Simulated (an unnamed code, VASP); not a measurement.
# Two plane-wave programs on Bi2Se3

The input INCAR:

```
PREC = Accurate
ENCUT = 520
EDIFF = 1E-6
ISMEAR = 0
SIGMA = 0.01
LREAL = F
LASPH = T
NELM = 60
ALGO = Normal
ISIF = 2
LWAVE = F
LCHARG = F
GGA = PS
NBANDS = 32
```

Contents of KPOINTS:

```
Automatic mesh
0
Gamma
  6 6 6
```

Contents of POSCAR:

```
Bi2Se3
1.0
    2.0529205238      1.1852541352      9.4597200205
   -2.0529205238      1.1852541352      9.4597200205
    0.0000000000     -2.3705082703      9.4597200205
Bi Se
2 3
Direct
    0.4008000000      0.4008000000      0.4008000000
    0.5992000000      0.5992000000      0.5992000000
    0.0000000000      0.0000000000      0.0000000000
    0.2117000000      0.2117000000      0.2117000000
    0.7883000000      0.7883000000      0.7883000000
```

Input for the unnamed code:

```yaml
crystal:
  lattice:
    - [2.0529205238230572, 1.185254135168923, 9.459720020480576]
    - [-2.0529205238230572, 1.185254135168923, 9.459720020480576]
    - [0.0, -2.370508270337846, 9.459720020480576]
  atoms:
    - { symbol: Bi, position: [0.4008, 0.4008, 0.4008] }
    - { symbol: Bi, position: [0.5992, 0.5992, 0.5992] }
    - { symbol: Se, position: [0.0, 0.0, 0.0] }
    - { symbol: Se, position: [0.2117, 0.2117, 0.2117] }
    - { symbol: Se, position: [0.7883, 0.7883, 0.7883] }
basis:
  ecutwfc: 517.016338673772
kpoints:
  mp_grid:
    grid: [6, 6, 6]
hamiltonian:
  xc: pbesol
scf:
  occupations:
    method: fixed
output:
  stress: true
```

Alike in both runs: task single point; functional PBEsol; k mesh 6 × 6 × 6; no spin polarisation.

|  | VASP | unnamed code |
| --- | --- | --- |
| version | VASP 6.6.1 | unnamed code |
| potentials or method | VASP PAW PBE potentials, release 64 (Bi_d, Se), cutoff 520 eV | plane waves, PAW |
| occupations | gaussian, width 0.01 eV | fixed |
| valence electrons in the cell | 48 | 78 |

```tsv
	VASP	unnamed code	unnamed code less VASP
pressure (GPa)	1.5	1.4	-0.06
```

VASP's potentials were made for PBE, not for PBEsol. VASP's potentials hold 48 valence electrons a cell and the unnamed code's 78, so a difference there can come from the potentials and not from the codes.

Spin-orbit coupling is off throughout.
